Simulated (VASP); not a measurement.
## RbVS3: relaxation of cell and atoms with PBE

RbVS3:

```
Rb V S
1.0
     4.73084    0.00000    0.00000
     0.00000    4.73084    0.00000
     0.00000    0.00000    4.73084
Rb V S
1 1 3
Direct
  0.00000 0.00000 0.00000
  0.50000 0.50000 0.50000
  0.50000 0.50000 0.00000
  0.00000 0.50000 0.50000
  0.50000 0.00000 0.50000
```

The cell was generated, and may not be a known phase.

| Item | Value |
| --- | --- |
| Program | VASP 6.6.1 |
| Task | relaxation of cell and atoms |
| Functional | PBE |
| Potentials or basis | VASP PAW PBE potentials, release 64 (Rb_sv, V_sv, S) |
| Cutoff | 600 eV |
| k mesh | 8 × 8 × 8 |
| Occupations | gaussian, width 0.1 eV |
| Spin | no spin polarisation |
| Dipole correction | no |
| Further INCAR settings | ALGO = Normal; EDIFF = 1e-06; IBRION = 2; EDIFFG = -0.01; NSW = 100; ISIF = 3 |

```json
{
  "Relaxed volume": "21.06 Å³/atom",
  "Relaxed cell": "a = 4.722 Å, b = 4.722 Å, c = 4.722 Å, α = 90.00°, β = 90.00°, γ = 90.00°",
  "Space group after relaxing (to 0.1 Å)": "Pm-3m (No. 221)",
  "Energy gained by relaxing": "0.1 meV/atom",
  "Ionic steps": "3",
  "Pressure after relaxing": "0.0 GPa",
  "Band gap on the k mesh": "zero (bands 20 and 21 overlap by 0.97 eV)"
}
```

The path:
```tsv
step	energy change (eV)	largest force (eV/Å)	pressure (GPa)	volume (Å³)
1	0.0000	0.0000	-0.37	105.88
2	-0.0006	0.0000	0.11	105.14
3	-0.0006	0.0000	0.00	105.32
```

Final structure:
```xyz
5
Lattice="4.7225 0.0000 0.0000 0.0000 4.7225 0.0000 0.0000 0.0000 4.7225" Properties=species:S:1:pos:R:3 pbc="T T T"
Rb    0.0000    0.0000    0.0000
V     2.3612    2.3612    2.3612
S     2.3612    2.3612    0.0000
S     0.0000    2.3612    2.3612
S     2.3612    0.0000    2.3612
```

Levels at points of the mesh, in eV from the Fermi level:
```csv
k point,band 18,band 19,band 20,band 21,band 22,band 23
"(0.00, 0.00, 0.00)",-0.77,-0.77,-0.77,-0.15,-0.15,-0.15
"(0.50, 0.00, 0.00)",-1.75,-0.72,-0.64,-0.64,0.40,1.05
"(0.50, 0.50, 0.00)",-1.60,-1.60,0.26,0.94,0.97,0.97
"(0.50, 0.50, 0.50)",0.33,0.33,0.33,1.11,1.11,1.11
```

Run time: 100 s on 1 thread of Intel(R) Xeon(R) 6975P-C (Granite Rapids) (shared host), peak memory 0.32 GiB.

Caveat: the run has no spin polarisation. With open d or f shells a metallic result of PBE can be an artefact of self-interaction; +U or a hybrid may open a gap.
